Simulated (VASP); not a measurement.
Hf2ZrGe3:

```
Zr Hf Ge
1.0
     5.74500   -5.00000    0.00000
     5.74500    5.00000    0.00000
     0.00000    0.00000    3.78000
Zr Hf Ge
2 4 6
Direct
  0.14000 0.86000 0.25000
  0.86000 0.14000 0.75000
  0.52667 0.80667 0.75000
  0.80667 0.52667 0.25000
  0.47333 0.19333 0.25000
  0.19333 0.47333 0.75000
  0.75833 0.90833 0.25000
  0.90833 0.75833 0.75000
  0.57500 0.42500 0.75000
  0.42500 0.57500 0.25000
  0.24167 0.09167 0.75000
  0.09167 0.24167 0.25000
```

```yaml
Program: VASP 6.6.1
Task: relaxation of cell and atoms
Functional: PBE
Potentials_or_basis: VASP PAW PBE potentials, release 64 (Zr_sv, Hf_pv, Ge_d)
Cutoff: 600 eV
k_mesh: 2 × 2 × 4
Occupations: gaussian, width 0.2 eV
Spin: no spin polarisation
```

At the start: pressure 5.1 GPa; volume 18.10 Å³/atom.

Question: Where does the relaxation end?

Answer: Over 6 steps the energy falls by 90.2 meV/atom and the volume is 18.60 Å³/atom (+2.8 %); space group Cmcm (No. 63, to 0.1 Å) before and after.

The path:
| step | energy change (eV) | largest force (eV/Å) | pressure (GPa) | volume (Å³) |
| --- | --- | --- | --- | --- |
| 1 | 0.0000 | 2.0013 | 5.12 | 217.16 |
| 2 | -0.8113 | 0.1790 | -6.13 | 235.64 |
| 3 | -0.8971 | 0.4949 | -3.95 | 230.84 |
| 4 | -1.0304 | 0.3024 | 2.41 | 219.73 |
| 5 | -1.0713 | 0.1358 | 0.14 | 223.24 |
| 6 | -1.0824 | 0.0687 | 0.11 | 223.24 |

Final structure:
```
Zr Hf Ge
1.0
     5.59251   -5.05649    0.00000
     5.59251    5.05649    0.00000
     0.00000    0.00000    3.94725
Zr Hf Ge
2 4 6
Direct
  0.14505 0.85495 0.25000
  0.85495 0.14505 0.75000
  0.52222 0.81119 0.75000
  0.81119 0.52222 0.25000
  0.47778 0.18881 0.25000
  0.18881 0.47778 0.75000
  0.74705 0.91752 0.25000
  0.91752 0.74705 0.75000
  0.58494 0.41506 0.75000
  0.41506 0.58494 0.25000
  0.25295 0.08248 0.75000
  0.08248 0.25295 0.25000
```

Caveat: the k points lie up to 0.42 Å⁻¹ apart in the final cell; the relaxation stopped at a loose force limit of 0.08 eV/Å, so its end isn't a converged minimum.

Cost: the PBE cell relaxation behind this (12 atoms in its input) took 30 min of wall time on one MPI rank of Intel Xeon 6975P-C (Granite Rapids). The command was `mpirun -np 1 vasp_std > vasp.out`. The host was shared with other jobs.
